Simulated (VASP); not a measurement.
# MnF8 (Immm) in VASP: single point with PBE+D3(BJ)+U

Aim: the single point of MnF8 with PBE+D3(BJ)+U.

Everything below comes from runs of VASP 6.6.1. Logs are shortened: lines on timing, memory, paths and dates and some standing lists are left out, and cuts for length are marked.

### 1 The cell of the first run

The structure is orthorhombic, space group Immm (No. 71). The conventional cell has a = 5.584 Å, b = 5.740 Å, c = 8.840 Å, α = 90.00°, β = 90.00°, γ = 90.00°. Within 2.5 Å of Mn (site symmetry mmm) lie 6 F at 1.87 to 2.12 Å. Within 3.7 Å of F (site symmetry mm2) lie 12 F at 2.81 to 3.15 Å and 4 Mn at 3.49 to 3.70 Å. Within 2.7 Å of F (site symmetry m) lie 1 Mn at 1.87 Å and 2 F at 2.59 to 2.70 Å. F (site symmetry mm2) has 1 Mn at 2.12 Å and 8 F at 2.81 to 2.87 Å within 2.9 Å.

### 2 Single point, PBE+D3(BJ)+U, collinear spin, ferromagnetic start (atoms taken out)

The input, INCAR:

```
PREC = Accurate
ENCUT = 520
EDIFF = 1E-6
ISMEAR = 0
SIGMA = 0.1
LREAL = False
LASPH = True
NELM = 150
ALGO = Normal
ISIF = 2
LWAVE = False
LCHARG = False
ISPIN = 2
MAGMOM = 3.61 0 0 0 0 0 0 0 0
LORBIT = 11
LMAXMIX = 4
LDAU = True
LDAUTYPE = 2
LDAUL = 2 -1
LDAUU = 3.9 0
LDAUJ = 0 0
LDAUPRINT = 1
GGA = PE
IVDW = 12
NBANDS = 48
```

The input, KPOINTS:

```
Automatic mesh
0
Gamma
  4 4 4
```

The input, POSCAR:

```
MnF8
1.0
   -2.7922008667      2.8697778245      4.4197742969
    2.7922008667     -2.8697778245      4.4197742969
    2.7922008667      2.8697778245     -4.4197742969
Mn F
1 8
Direct
    0.0000000000      0.0000000000      0.0000000000
    0.7255766451      0.2255766451      0.5000000000
    0.2349659390      0.2316011310      0.4665670700
    0.7601371951      0.7601371951      0.0000000000
    0.2349659390      0.7683988690      0.0033648080
    0.7650340610      0.2316011310      0.9966351920
    0.2398628049      0.2398628049      0.0000000000
    0.7650340610      0.7683988690      0.5334329300
    0.2744233549      0.7744233549      0.5000000000
```

Potentials or basis: VASP PAW PBE potentials, release 64 (Mn_pv, F).

Started as:

```
cat potpaw_PBE.64/Mn_pv/POTCAR potpaw_PBE.64/F/POTCAR > POTCAR
mpirun -np 1 vasp_std > vasp.out
```

OUTCAR:

```text
PREC = Accurate
   ENCUT = 520
   EDIFF = 1E-6
   ISMEAR = 0
   LREAL = False
   LASPH = True
   NELM = 150
   ISIF = 2
   ISPIN = 2
   LORBIT = 11
   GGA = PE
   IVDW = 12
 IVDW          = 12

 ion  position               nearest neighbor table
   1  0.000  0.000  0.000-   3 1.87   5 1.87   6 1.87   8 1.87   7 2.12   4 2.12
   2  0.726  0.226  0.500-
   3  0.235  0.232  0.467-   1 1.87
   4  0.760  0.760  0.000-   1 2.12
   5  0.235  0.768  0.003-   1 1.87
   6  0.765  0.232  0.997-   1 1.87
   7  0.240  0.240  0.000-   1 2.12
   8  0.765  0.768  0.533-   1 1.87
   9  0.274  0.774  0.500-

  LATTYP: Found a body centered orthorhombic cell.
 ALAT       =     5.5844017334
 B/A-ratio  =     1.0277834445
 C/A-ratio  =     1.5828998370

  Lattice vectors:

 A1 = (  -2.7922008667,   2.8697778245,   4.4197742969)
 A2 = (   2.7922008667,  -2.8697778245,   4.4197742969)
 A3 = (   2.7922008667,   2.8697778245,  -4.4197742969)

Analysis of symmetry for initial positions (statically):
=====================================================================
 Subroutine PRICEL returns:
 Original cell was already a primitive cell.

 Routine SETGRP: Setting up the symmetry group for a
 body centered orthorhombic supercell.

 Subroutine GETGRP returns: Found  8 space group operations
 (whereof  8 operations were pure point group operations)
 out of a pool of  8 trial point group operations.

The static configuration has the point symmetry D_2h.

Analysis of symmetry for dynamics (positions and initial velocities):
=====================================================================
 Subroutine PRICEL returns:
 Original cell was already a primitive cell.

 Routine SETGRP: Setting up the symmetry group for a
 body centered orthorhombic supercell.

 Subroutine GETGRP returns: Found  8 space group operations
 (whereof  8 operations were pure point group operations)
 out of a pool of  8 trial point group operations.

The dynamic configuration has the point symmetry D_2h.

Analysis of structural, dynamic, and magnetic symmetry:
=====================================================================
 Subroutine PRICEL returns:
 Original cell was already a primitive cell.

 Routine SETGRP: Setting up the symmetry group for a
[... 195 lines left out ...]
  ext. energy  EPLUGINS =         0.00000000
  ---------------------------------------------------
  free energy    TOTEN  =       -28.23575784 eV

  energy without entropy =      -28.15638214  energy(sigma->0) =      -28.19606999

 E-fermi :  -4.8085     XC(G=0):  -8.2060

 val. band max:       -4.8108807425   @ k =   0.5000  -0.2500   0.2500
 cond. band min:      -4.8061441462   @ k =   0.2500   0.0000   0.0000
 fundamental gap:      0.0047365963
 Fermi energy:        -4.8084897663

 spin component 1

 k-point     1 :       0.0000    0.0000    0.0000
  band No.  band energies     occupation
      1     -51.5860      1.00000
      2     -51.4984      1.00000
      3     -51.4228      1.00000
      4     -25.8892      1.00000
      5     -25.7175      1.00000
      6     -25.4486      1.00000
[... 871 lines left out ...]
     45       9.3054      0.00000
     46       9.6811      0.00000
 Fermi energy:        -4.8084897663

 spin component 2

 k-point     1 :       0.0000    0.0000    0.0000
  band No.  band energies     occupation
      1     -55.1501      1.00000
      2     -55.0720      1.00000
      3     -55.0494      1.00000
      4     -25.1082      1.00000
      5     -24.6363      1.00000
      6     -24.6117      1.00000
[... 871 lines left out ...]
     45       9.3164      0.00000
     46       9.9299      0.00000
 [bands above 46 left out]

------------------------ aborting loop because EDIFF is reached ----------------------------------------

 Edisp (eV)   -0.48984

 E8    (eV) :    -0.1397

  FORCE on cell =-STRESS in cart. coord.  units (eV):
  Direction    XX          YY          ZZ          XY          YZ          ZX
  --------------------------------------------------------------------------------------
  -------------------------------------------------------------------------------------
  Total      -6.34397    -7.15750    -9.22065    -0.00000     0.00000     0.00000
  in kB     -71.74914   -80.95005  -104.28390    -0.00000     0.00000     0.00000
  external pressure =      -85.66 kB  Pullay stress =        0.00 kB

 VOLUME and BASIS-vectors are now :
 -----------------------------------------------------------------------------
  energy-cutoff  :      520.00
  volume of cell :      141.66
      direct lattice vectors                 reciprocal lattice vectors
    -2.792200867  2.869777824  4.419774297     0.000000000  0.174229516  0.113127949
     2.792200867 -2.869777824  4.419774297     0.179070212  0.000000000  0.113127949
     2.792200867  2.869777824 -4.419774297     0.179070212  0.174229516  0.000000000

 POSITION                                       TOTAL-FORCE (eV/Angst)
 -----------------------------------------------------------------------------------
      0.00000      0.00000      0.00000         0.000000     -0.000000      0.000000
      0.00000      2.86978      1.99400         0.000000     -0.000000     -0.094253
      1.29335      1.34860      0.00000        -0.671989     -0.841101     -0.000000
      0.00000      0.00000      6.71927         0.000000      0.000000      1.778245
      1.49885     -1.52118      4.41977         0.671989     -0.841101      0.000000
      1.29335      4.39096      0.00000        -0.671989      0.841101      0.000000
      0.00000      0.00000      2.12028         0.000000     -0.000000     -1.778245
      1.49885      1.52118      4.41977         0.671989      0.841101      0.000000
      2.79220      0.00000      2.42578         0.000000      0.000000      0.094253
 -----------------------------------------------------------------------------------
    total drift:                               -0.000000     -0.000000      0.000000

  FREE ENERGIE OF THE ION-ELECTRON SYSTEM (eV)
  ---------------------------------------------------
  free  energy   TOTEN  =       -28.7255946117 eV

  energy  without entropy=      -28.6462189077  energy(sigma->0) =      -28.68590676

 total charge

# of ion       s       p       d       tot
------------------------------------------
    1        0.281   6.344   4.621  11.245
    2        1.763   3.983   0.000   5.746
    3        1.753   4.197   0.000   5.950
    4        1.755   4.112   0.000   5.867
    5        1.753   4.197   0.000   5.950
    6        1.753   4.197   0.000   5.950
    7        1.755   4.112   0.000   5.867
    8        1.753   4.197   0.000   5.950
    9        1.763   3.983   0.000   5.746
--------------------------------------------------
tot         14.329  39.322   4.621  58.272

 magnetization (x)

# of ion       s       p       d       tot
------------------------------------------
    1       -0.024  -0.035  -3.167  -3.225
    2        0.004   0.877   0.000   0.880
    3        0.000   0.271   0.000   0.272
    4        0.001   0.501   0.000   0.502
    5        0.000   0.271   0.000   0.272
    6        0.000   0.271   0.000   0.272
    7        0.001   0.501   0.000   0.502
    8        0.000   0.271   0.000   0.272
    9        0.004   0.877   0.000   0.880
--------------------------------------------------
tot         -0.012   3.805  -3.167   0.626
```

OSZICAR:

```text
N       E                     dE             d eps       ncg     rms          rms(c)
DAV:   1     0.628965912301E+03    0.62897E+03   -0.38663E+04  3664   0.141E+03
DAV:   2    -0.379018099897E+01   -0.63276E+03   -0.60275E+03  3904   0.388E+02
[... 26 lines left out ...]
DAV:  29    -0.282357003939E+02    0.55416E-04   -0.37252E-04  3880   0.161E-01    0.102E-01
DAV:  30    -0.282357217157E+02   -0.21322E-04   -0.14840E-04  3728   0.911E-02    0.910E-02
DAV:  31    -0.282357557068E+02   -0.33991E-04   -0.75205E-05  3664   0.638E-02    0.898E-02
DAV:  32    -0.282357566974E+02   -0.99060E-06   -0.45546E-05  3800   0.442E-02    0.243E-02
DAV:  33    -0.282357582612E+02   -0.15638E-05   -0.13855E-05  3560   0.196E-02    0.188E-02
DAV:  34    -0.282357578408E+02    0.42039E-06   -0.47117E-06  2960   0.135E-02
   1 F= -.28725595E+02 E0= -.28685907E+02  d E =-.793757E-01  mag=     1.0004
```

stdout:

```text
POSCAR found type information on POSCAR MnF
 POSCAR found :  2 types and       9 ions
 scaLAPACK will be used
 LDA part: xc-table for (Slater+PW92), standard interpolation
 POSCAR, INCAR and KPOINTS ok, starting setup
 FFT: planning ... GRIDC
 FFT: planning ... GRID_SOFT
 FFT: planning ... GRID
 WAVECAR not read
 entering main loop
```

It took 19 min on 1 thread of Intel Xeon 8259CL, shared host; peak memory 0.51 GiB.

Results:

```yaml
Free_energy: -28.7256 eV
Pressure: -8.6 GPa
Largest_force: 1.778 eV/Å
Band_gap_on_the_k_mesh: zero (filled and empty bands overlap)
Net_moment: 1.00 μB per cell
Site_moments: Mn -3.23; F +0.88, +0.27, +0.50 (each value once) μB
Valence_electrons_inside_the_program's_atomic_spheres: Mn 11.24; F 5.75, 5.95, 5.87 (each value once)
Dispersion_energy_per_atom: -0.054 eV
```

Forces in eV/Å, atoms in the order of the input:
```
Mn   0.000  0.000  0.000
F    0.000  0.000 -0.094
F   -0.672 -0.841  0.000
F    0.000  0.000  1.778
F    0.672 -0.841  0.000
F   -0.672  0.841  0.000
F    0.000  0.000 -1.778
F    0.672  0.841  0.000
F    0.000  0.000  0.094
```

Stress tensor (GPa, compression positive):
```
 -7.17   0.00   0.00
  0.00  -8.10   0.00
  0.00   0.00 -10.43
```

Levels at points of the mesh, in eV from the Fermi level:
Spin up:
```csv
k point,band 31,band 32,band 33,band 34,band 35,band 36,band 37,band 38,band 39,band 40
"(0.00, 0.00, 0.00)",-0.88,-0.85,-0.84,-0.84,-0.53,3.83,3.86,3.88,3.94,4.66
"(0.50, 0.00, 0.00)",-0.95,-0.95,-0.92,-0.85,-0.65,3.82,3.87,3.88,3.98,4.58
"(0.00, 0.50, 0.00)",-1.00,-0.96,-0.95,-0.94,-0.73,3.83,3.86,3.89,3.98,4.58
"(0.50, 0.50, 0.00)",-1.03,-0.99,-0.99,-0.85,-0.85,3.84,3.85,3.88,4.02,4.47
"(0.50, 0.50, 0.50)",-1.04,-1.03,-1.02,-0.90,-0.53,3.75,3.87,3.89,3.94,4.66
```
Spin down:
```csv
k point,band 30,band 31,band 32,band 33,band 34,band 35,band 36,band 37,band 38,band 39
"(0.00, 0.00, 0.00)",-0.05,-0.05,-0.02,0.08,0.13,0.15,0.23,0.26,0.34,1.42
"(0.50, 0.00, 0.00)",-0.28,-0.27,-0.22,-0.18,-0.09,-0.01,0.09,0.26,0.31,1.33
"(0.00, 0.50, 0.00)",-0.33,-0.25,-0.18,-0.12,-0.12,-0.02,0.15,0.17,0.20,1.34
"(0.50, 0.50, 0.00)",-0.40,-0.37,-0.24,-0.16,-0.09,-0.03,-0.01,0.07,0.08,1.34
"(0.50, 0.50, 0.50)",-0.35,-0.33,-0.33,-0.30,0.08,0.12,0.20,0.24,0.29,1.11
```

Eigenvalues of the final occupation matrices:
| site | spin | trace | eigenvalues |
| --- | --- | --- | --- |
| site 1 d | 1 | 0.74 | 0.07 0.07 0.09 0.20 0.30 |
| site 1 d | 2 | 3.91 | 0.54 0.56 0.92 0.94 0.95 |

Caveat: the cell differs from its parent crystal (atoms taken out); the cell stands under tension; a cell with one magnetic atom can't hold antiferromagnetic order, which such compounds often take; forces of over 1 eV/Å act on the atoms, so gaps and moduli don't describe the material at rest. The state reached can hang on the start; a lower one may exist.
